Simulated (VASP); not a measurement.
# Al (I4/mmm) in VASP: notebook

The runs below take Al through single point, with PBEsol.

Program: VASP 6.6.1. These are calculated values, not measurements. Logs are shortened: lines on timing, memory, paths and dates and some standing lists are left out, and cuts for length are marked.

## (1) The cell of the first run

It takes space group I4/mmm (No. 139, tetragonal). The conventional cell has a = 3.182 Å, b = 3.182 Å, c = 3.103 Å, α = 90.00°, β = 90.00°, γ = 90.00°. Al (site symmetry 4/mmm) has 14 Al at 2.73 to 3.18 Å within 3.6 Å.

## (2) Single point, PBEsol (strain +0.000 along x and y, -0.025 along z)

File INCAR:

```
SYSTEM = Al
ALGO = Normal
EDIFF = 1E-6
ENCUT = 500
GGA = PS
GGA_COMPAT = .False.
ISIF = 2
ISMEAR = 0
LASPH = .True.
LCHARG = .False.
LREAL = .False.
LWAVE = .False.
NBANDS = 8
NELM = 120
PREC = Accurate
SIGMA = 0.15
```

File KPOINTS:

```
k-points
0
Gamma
  20 20 20
  0 0 0
```

File POSCAR:

```
Al
1.0
   -1.5912186900      1.5912186900      1.5514382228
    1.5912186900     -1.5912186900      1.5514382228
    1.5912186900      1.5912186900     -1.5514382228
Al
1
Direct
    0.0000000000      0.0000000000      0.0000000000
```

Potentials or basis: VASP PAW PBE potentials, release 64 (Al).

The run is started by

```
$ cat potpaw_PBE.64/Al/POTCAR > POTCAR
$ mpirun -np 1 vasp_std > vasp.out
```

OUTCAR:

```text
SYSTEM = Al
   EDIFF = 1E-6
   ENCUT = 500
   GGA = PS
   ISIF = 2
   ISMEAR = 0
   LASPH = .True.
   LREAL = .False.
   NELM = 120
   PREC = Accurate

 ion  position               nearest neighbor table
   1  0.000  0.000  0.000-

  LATTYP: Found a body centered tetragonal cell.
 ALAT       =     3.1824373800
 C/A-ratio  =     0.9750000000

  Lattice vectors:

 A1 = (  -1.5912186900,   1.5912186900,   1.5514382228)
 A2 = (   1.5912186900,  -1.5912186900,   1.5514382228)
 A3 = (   1.5912186900,   1.5912186900,  -1.5514382228)

Analysis of symmetry for initial positions (statically):
=====================================================================
 Subroutine PRICEL returns:
 Original cell was already a primitive cell.

 Routine SETGRP: Setting up the symmetry group for a
 body centered tetragonal supercell.

 Subroutine GETGRP returns: Found 16 space group operations
 (whereof 16 operations were pure point group operations)
 out of a pool of 16 trial point group operations.

The static configuration has the point symmetry D_4h.

Analysis of symmetry for dynamics (positions and initial velocities):
=====================================================================
 Subroutine PRICEL returns:
 Original cell was already a primitive cell.

 Routine SETGRP: Setting up the symmetry group for a
 body centered tetragonal supercell.

 Subroutine GETGRP returns: Found 16 space group operations
 (whereof 16 operations were pure point group operations)
 out of a pool of 16 trial point group operations.

The dynamic configuration has the point symmetry D_4h.

 Subroutine INISYM returns: Found 16 space group operations
 (whereof 16 operations are pure point group operations),
 and found     1 'primitive' translations

----------------------------------------------------------------------------------------

                                     Primitive cell

  volume of cell :      15.7128

  direct lattice vectors                    reciprocal lattice vectors
    -1.591218690  1.591218690  1.551438223     0.000000000  0.314224565  0.322281605
     1.591218690 -1.591218690  1.551438223     0.314224565  0.000000000  0.322281605
     1.591218690  1.591218690 -1.551438223     0.314224565  0.314224565  0.000000000

  length of vectors
     2.733297349  2.733297349  2.733297349     0.450113885  0.450113885  0.444380641

  position of ions in fractional coordinates (direct lattice)
[... 71 lines left out ...]
   ISPIN  =      1    spin polarized calculation?
   LNONCOLLINEAR =      F non collinear calculations
   LSORBIT =      F    spin-orbit coupling
   LASPH  =      T    aspherical Exc in radial PAW
   ENCUT  =  500.0 eV  36.75 Ry    6.06 a.u.   4.98  4.98  4.98*2*pi/ulx,y,z
   NELM   =    120;   NELMIN=  2; NELMDL= -5     # of ELM steps
   EDIFF  = 0.1E-05   stopping-criterion for ELM
   LREAL  =      F    real-space projection
[... 7 lines left out ...]
   TEBEG  =    0.0;   TEEND  =   0.0 temperature during run
   PSTRESS=    0.0 pullay stress
   NELECT =       3.0000    total number of electrons
   NUPDOWN=      -1.0000    fix difference up-down
   EMIN   =  10.00;   EMAX   =-10.00  energy-range for DOS
   EFERMI =   0.00;   METHOD = LEGACY
   ISMEAR =     0;   SIGMA  =   0.15  broadening in eV -4-tet -1-fermi 0-gaus
   EFERMI_NEDOS =   21; number of points for ismear=-14 and -15
   IALGO  =     38    algorithm
   IMIX   =      4    mixing-type and parameters
     AMIX     =   0.40;   BMIX     =  1.00
     AMIX_MAG =   1.60;   BMIX_MAG =  1.00
  volume/ion in A,a.u.               =      15.71       106.04
  Fermi-wavevector in a.u.,A,eV,Ry     =   0.942679  1.781405 12.090732  0.888644
  Thomas-Fermi vector in A             =   2.070312
   LORBIT       =      0    0 simple, 1 ext, 2 COOP (PROOUT), +10 PAW based schemes
   GGA     = PS    functional components
   LHFCALC =     F    Hartree Fock is set to
   AEXX    =    0.0000 exact exchange contribution
   IVDW    =     0    specifies the selected vdW correction
   LEPSILON=     F    determine dielectric tensor
   LRPA    =     F    only Hartree local field effects (RPA)
 non-spin polarized calculation
 Gauss-broadening in eV      SIGMA  =   0.15
  energy-cutoff  :      500.00
  volume of cell :       15.71
 maximum number of plane-waves:       412
   NGX =  9   NGY =  9   NGZ =  9

 number of electron       3.0000000 magnetization

 Free energy of the ion-electron system (eV)
  ---------------------------------------------------
  ext. energy  EPLUGINS =         0.00000000
  ---------------------------------------------------
  free energy    TOTEN  =        -3.98496153 eV

  energy without entropy =       -3.98009557  energy(sigma->0) =       -3.98252855

 E-fermi :   8.4748     XC(G=0): -10.4404

 val. band max:        8.4736170663   @ k =  -0.3500   0.4000   0.1000
 cond. band min:       8.4788909338   @ k =   0.3500   0.2500   0.1500
 fundamental gap:      0.0052738675
 Fermi energy:         8.4748132200

 k-point     1 :       0.0000    0.0000    0.0000
  band No.  band energies     occupation
      1      -2.9989      2.00000
      2      21.6097      0.00000
      3      22.2275      0.00000
      4      22.2275      0.00000
      5      23.7524      0.00000
      6      23.7524      0.00000
      7      24.0806      0.00000
      8      24.7642      0.00000
[... 243 lines left out ...]
 k-point    24 :      -0.3500    0.0500   -0.0000
  band No.  band energies     occupation
      1       0.1743      2.00000
      2      10.1881      0.00000
      3      16.2426      0.00000
      4      17.8086      0.00000
      5      19.7842      0.00000
      6      21.7477      0.00000
      7      27.2318      0.00000
      8      28.7958      0.00000

 [... further k-points ...]

------------------------ aborting loop because EDIFF is reached ----------------------------------------

  FORCE on cell =-STRESS in cart. coord.  units (eV):
  Direction    XX          YY          ZZ          XY          YZ          ZX
  --------------------------------------------------------------------------------------
  -------------------------------------------------------------------------------------
  Total        0.4760471      0.4760471      0.3520335      0.0000000      0.0000000      0.0000000
  in kB       48.5407263     48.5407263     35.8955332      0.0000000      0.0000000      0.0000000
  external PRESSURE =      44.3256619 kB  Pullay stress =       0.0000000 kB

 VOLUME and BASIS-vectors are now :
 -----------------------------------------------------------------------------
  energy-cutoff  :      500.00
  volume of cell :       15.71
      direct lattice vectors                 reciprocal lattice vectors
    -1.591218690  1.591218690  1.551438223     0.000000000  0.314224565  0.322281605
     1.591218690 -1.591218690  1.551438223     0.314224565  0.000000000  0.322281605
     1.591218690  1.591218690 -1.551438223     0.314224565  0.314224565  0.000000000

 POSITION                                       TOTAL-FORCE (eV/Angst)
 -----------------------------------------------------------------------------------
      0.00000      0.00000      0.00000         0.000000      0.000000     -0.000000
 -----------------------------------------------------------------------------------
    total drift:                                0.000000      0.000000     -0.000000

  FREE ENERGIE OF THE ION-ELECTRON SYSTEM (eV)
  ---------------------------------------------------
  free  energy   TOTEN  =        -3.9849615254 eV

  energy  without entropy=       -3.9800955747  energy(sigma->0) =       -3.98252855
```

stdout:

```text
POSCAR found type information on POSCAR Al
 POSCAR found :  1 types and       1 ions
 scaLAPACK will be used
 -----------------------------------------------------------------------------
|                                                                             |
|                                                                             |
|     You enforced a specific xc type in the INCAR file but a different       |
|     I HOPE YOU KNOW WHAT YOU ARE DOING!                                     |
|                                                                             |
 -----------------------------------------------------------------------------

 LDA part: xc-table for (Slater+PW92), standard interpolation
 POSCAR, INCAR and KPOINTS ok, starting setup
 FFT: planning ... GRIDC
 FFT: planning ... GRID_SOFT
 FFT: planning ... GRID
 WAVECAR not read
 entering main loop
```

Run time: 42 s. Hardware: 1 thread of Intel Xeon (Emerald Rapids), shared host; peak memory 0.17 GiB.

What came out:

```
Free energy            : -3.9850 eV
Pressure               : 4.4 GPa
Band gap on the k mesh : zero (an odd number of electrons rules out a gap without spin polarisation)
```

Caveat: the cell differs from its parent crystal (strain +0.000 along x and y, -0.025 along z); the cell stands under pressure; the PAW data sets were made with another functional, which shifts forces and pressure a little.

## (3) Single point, PBEsol (strain -0.025 along x and y, -0.050 along z)

File INCAR:

```
ALGO = Normal
EDIFF = 1E-6
ENCUT = 500
GGA = PS
GGA_COMPAT = False
ISIF = 2
ISMEAR = 0
LASPH = True
LCHARG = False
LREAL = False
LWAVE = False
NBANDS = 8
NELM = 120
PREC = Accurate
SIGMA = 0.15
```

File KPOINTS:

```
k-points
0
Gamma
  20 20 20
```

File POSCAR:

```
Al
1.0
   -1.5514382228      1.5514382228      1.5116577555
    1.5514382228     -1.5514382228      1.5116577555
    1.5514382228      1.5514382228     -1.5116577555
Al
1
Direct
    0.0000000000      0.0000000000      0.0000000000
```

Potentials or basis: VASP PAW PBE potentials, release 64 (Al).

The run is started by

```
$ cat potpaw_PBE.64/Al/POTCAR > POTCAR
$ mpirun -np 1 vasp_std > vasp.out
```

Run time: 41 s. Hardware: 1 thread of Intel Xeon 8481C, shared host; peak memory 0.17 GiB.

It converged, with:

```
Free energy            : -3.9249 eV
Pressure               : 12.7 GPa
Band gap on the k mesh : zero (an odd number of electrons rules out a gap without spin polarisation)
```

Stress tensor (GPa, compression positive):
```
13.21  0.00  0.00
 0.00 13.21  0.00
 0.00  0.00 11.63
```

Levels at points of the mesh, in eV from the Fermi level:
```
           k point  band 1  band 2  band 3  band 4
(0.00, 0.00, 0.00)  -12.03   13.59   14.26   14.26
(0.50, 0.00, 0.00)   -4.75   -3.92    8.36    8.99
(0.50, 0.50, 0.00)   -4.90   -4.18    8.96    9.55
(0.50, 0.50, 0.50)    1.84    1.84    2.61    2.64
```

Caveat: the cell differs from its parent crystal (strain -0.025 along x and y, -0.050 along z); the cell stands under pressure; the PAW data sets were made with another functional, which shifts forces and pressure a little.
